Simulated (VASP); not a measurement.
Input of a VASP 6.6.1 run:

Contents of INCAR:

```
  PREC = Accurate
  ENCUT = 500
  EDIFF = 1E-6
  ISMEAR = 0
  SIGMA = 0.1
  LREAL = F
  LASPH = T
  NELM = 120
  ALGO = Normal
  ISIF = 2
  LWAVE = F
  LCHARG = T
  GGA = PE
  LELF = T
  LVHAR = T
  NBANDS = 29
  ISYM = 0
  GGA_COMPAT = F
```

Contents of KPOINTS:

```
Automatic mesh
0
Gamma
  9 9 5
```

POSCAR

```
ZrSi2
1.0
    3.8679403874      0.0000000000      0.0000000000
    0.0000000000      3.8679403874      0.0000000000
    0.0000000000     -1.9339701937      6.9916740785
Zr Si
2 4
Direct
    0.2500000000      0.1053392126      0.2106784252
    0.7500000000      0.8946607874      0.7893215748
    0.7500000000      0.5530887127      0.1061774253
    0.2500000000      0.4469112873      0.8938225747
    0.2500000000      0.7497111855      0.4994223711
    0.7500000000      0.2502888145      0.5005776289
```

Potentials or basis: VASP PAW PBE potentials, release 64 (Zr_sv, Si).

Command:

```bash
$ cat potpaw_PBE.64/Zr_sv/POTCAR potpaw_PBE.64/Si/POTCAR > POTCAR
$ mpirun -np 1 vasp_std > vasp.out
```

Q: Estimate the band gap on the k mesh.

A: Zero (bands 20 and 21 overlap by 0.63 eV).

Q: Predict the largest force.

A: 0.631 eV/Å.

Forces in eV/Å, atoms in the order of the input:
```
Zr   0.000  0.007 -0.631
Zr   0.000 -0.007  0.631
Si   0.000 -0.002  0.375
Si   0.000  0.002 -0.375
Si   0.000 -0.007  0.057
Si   0.000  0.007 -0.057
```

Time and hardware: the PBE single point behind this (6 atoms in its input) took 8.2 min of wall time on one MPI rank of virtual AMD Turin. The host was shared, so the time is rough.
